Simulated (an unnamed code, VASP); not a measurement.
# One calculation of Al5TeO4, two programs

```
CELL_PARAMETERS angstrom
3.04785 0.00000 0.00000
-1.52392 2.63951 0.00000
0.00000 0.00000 17.47296
ATOMIC_POSITIONS crystal
Al 0.00000 0.00000 0.00000
Al 0.00000 0.00000 0.17628
Al 0.66667 0.33333 0.34183
Al 0.33333 0.66667 0.65817
Al 0.00000 0.00000 0.82372
Te 0.00000 0.00000 0.50000
O 0.33333 0.66667 0.94385
O 0.66667 0.33333 0.05615
O 0.33333 0.66667 0.17705
O 0.66667 0.33333 0.82295
```

Alike in both runs: functional PBE; k mesh 12 × 12 × 4; occupations gaussian, width 0.1 eV; no spin polarisation.

The unnamed code relaxed the structure, and its values are those at the end. VASP's run is a single point on that final structure, the one shown.

|  | VASP | unnamed code |
| --- | --- | --- |
| version | VASP 6.6.1 | unnamed code |
| potentials or method | VASP PAW PBE potentials, release 64 (Al, Te, O) | scalar-relativistic, plane waves, PAW |
| plane-wave cutoff (eV) | 520 | 420 |
| valence electrons in the cell | 45 | 55 |

VASP gave:

```
gap on the k mesh at the Fermi level (eV) : none
pressure (GPa)                            : -0.1
rms of the force components (eV/Å)        : 0.004
```

Which values does the unnamed code return?

gap on the k mesh at the Fermi level (eV): none; pressure (GPa): 0.0; rms of the force components (eV/Å): 0.001.

A gap of «none» marks a metal or a gap that the smearing closes. VASP's potentials hold 45 valence electrons a cell and the unnamed code's 55, so a difference there can come from the potentials and not from the codes.

Spin-orbit coupling is off throughout.

Time and hardware:

- unnamed code: 235 s of wall time on 1 thread of an Intel Xeon at 2.7 GHz, started by `dft run input.yaml --threads 1 --pin off --max-ram 2560MiB --backend cpu --events-out ev --progress --plain --runs-dir out`.

Each time is that of a single run on a host shared with other jobs, which can slow it. The unnamed code's time covers its whole relaxation, of 8 steps. The unnamed code was a development build.
